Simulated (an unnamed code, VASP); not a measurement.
TaF3: VASP beside the unnamed code

File INCAR:

```
SYSTEM = TaF3
ALGO     = Normal         ! electronic algorithm
EDIFF    = 1E-6           ! SCF threshold, eV
ENCUT    = 600            ! plane-wave cutoff, eV
GGA      = PE             ! functional
GGA_COMPAT= .False.      
ISIF     = 2              ! what is computed and relaxed
ISMEAR   = -1             ! smearing method
LASPH    = .True.         ! aspherical terms in the spheres
LCHARG   = .False.        ! write CHGCAR
LREAL    = .False.        ! projectors in reciprocal space
LWAVE    = .False.        ! write WAVECAR
NBANDS   = 24             ! bands
NELM     = 120            ! most SCF steps
PREC     = Accurate       ! precision mode
SIGMA    = 0.1            ! smearing width, eV
```

File KPOINTS:

```
k-points
0
Gamma
  3 3 3
  0 0 0
```

Contents of POSCAR:

```
TaF3
1.0
    3.9012000000      0.0000000000      0.0000000000
    0.0000000000      3.9012000000      0.0000000000
    0.0000000000      0.0000000000      3.9012000000
Ta F
1 3
Direct
   -0.0027113016     -0.0009764698      0.0021765885
    0.5054274906      0.0034556668      0.0045553065
   -0.0196759226      0.4947861699     -0.0272166203
    0.0400690785      0.0110593915      0.5019307820
```

Input for the unnamed code:

```yaml
crystal:
  lattice:
    - [3.9012, 0.0, 0.0]
    - [0.0, 3.9012, 0.0]
    - [0.0, 0.0, 3.9012]
  atoms:
    - { symbol: Ta, position: [-0.0027113016419992035, -0.0009764697649797652, 0.0021765885483446584] }
    - { symbol: F, position: [0.5054274905839651, 0.0034556668485450697, 0.004555306527452668] }
    - { symbol: F, position: [-0.019675922606550395, 0.494786169881218, -0.027216620259578685] }
    - { symbol: F, position: [0.04006907849675852, 0.01105939145553196, 0.5019307819745721] }
kpoints:
  mp_grid:
    grid: [3, 3, 3]
hamiltonian:
  xc: pbe
scf:
  occupations:
    method: fermi_dirac
output:
  forces: true
```

Alike in both runs: task single point; functional PBE; k mesh 3 × 3 × 3; no spin polarisation.

|  | VASP | unnamed code |
| --- | --- | --- |
| version | VASP 6.6.1 | unnamed code |
| potentials or method | VASP PAW PBE potentials, release 64 (Ta_pv, F) | plane waves, PAW |
| plane-wave cutoff (eV) | 600 | 420 |
| occupations | fermi-dirac, width 0.1 eV | fermi-dirac |
| valence electrons in the cell | 32 | 34 |

|  | VASP | unnamed code | unnamed code less VASP |
| --- | --- | --- | --- |
| rms of the force components (eV/Å) | 0.541 | 0.519 | -0.0223 |

Atom by atom the forces differ by 0.023 eV/Å (rms over components). VASP's potentials hold 32 valence electrons a cell and the unnamed code's 34, so a difference there can come from the potentials and not from the codes.

The k mesh is coarse, so the values compare programs but aren't converged. Neither program's run includes spin-orbit coupling.
